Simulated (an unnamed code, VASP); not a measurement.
# Two plane-wave programs on Ba5HfO2

```xyz
8
Lattice="3.9000 0.0000 0.0000 0.0000 3.9000 0.0000 0.0000 0.0000 16.0000" Properties=species:S:1:pos:R:3 pbc="T T T"
Ba    0.0000    0.0000    0.0000
Ba    1.9500    1.9500    2.7200
Ba    1.9500    1.9500   13.2800
Ba    0.0000    0.0000    5.7600
Ba    1.9500    1.9500    8.6400
Hf    0.0000    0.0000   11.0400
O     0.0000    0.0000    2.7200
O     1.9500    1.9500    0.0000
```

Alike in both runs: task relaxation of cell and atoms; functional PBE; k mesh 4 × 4 × 1; occupations gaussian, width 0.2 eV; no spin polarisation.

```csv
,VASP,unnamed code
version,VASP 6.6.1,unnamed code
potentials or method,"VASP PAW PBE potentials, release 64 (Ba_sv, Hf_pv, O)","scalar-relativistic, plane waves, PAW"
plane-wave cutoff (eV),600,420
valence electrons in the cell,72,88
```

VASP gave:

| Property | Result |
| --- | --- |
| gap on the k mesh at the Fermi level, each at its own relaxed structure (eV) | none |
| relaxed volume (Å³/atom) | 33.34 |
| relaxed length of the cell vector where the two differ most in proportion (Å) | 16.375 |

**Question.** What did the unnamed code give for the same quantities?

**Answer.** gap on the k mesh at the Fermi level, each at its own relaxed structure (eV): none; relaxed volume (Å³/atom): 33.06; relaxed length of the cell vector where the two differ most in proportion (Å): 16.797.

A gap of «none» marks a metal or a gap that the smearing closes. VASP's potentials hold 72 valence electrons a cell and the unnamed code's 88, so a difference there can come from the potentials and not from the codes.

The k mesh is coarse, so the values compare programs but aren't converged. Neither program's run includes spin-orbit coupling.

Run times:

- unnamed code: 42 s of wall time on 1 thread of an Intel Xeon 6975P-C (Granite Rapids), started by `dft run input.yaml --threads 1 --pin off --max-ram 2560MiB --backend cpu --events-out ev --progress --plain --runs-dir out`.

Each time is that of a single run on a shared host, so it is rough. The unnamed code's time covers its whole relaxation, of 8 steps. The unnamed code was a development build. These times show the scale of the cost.
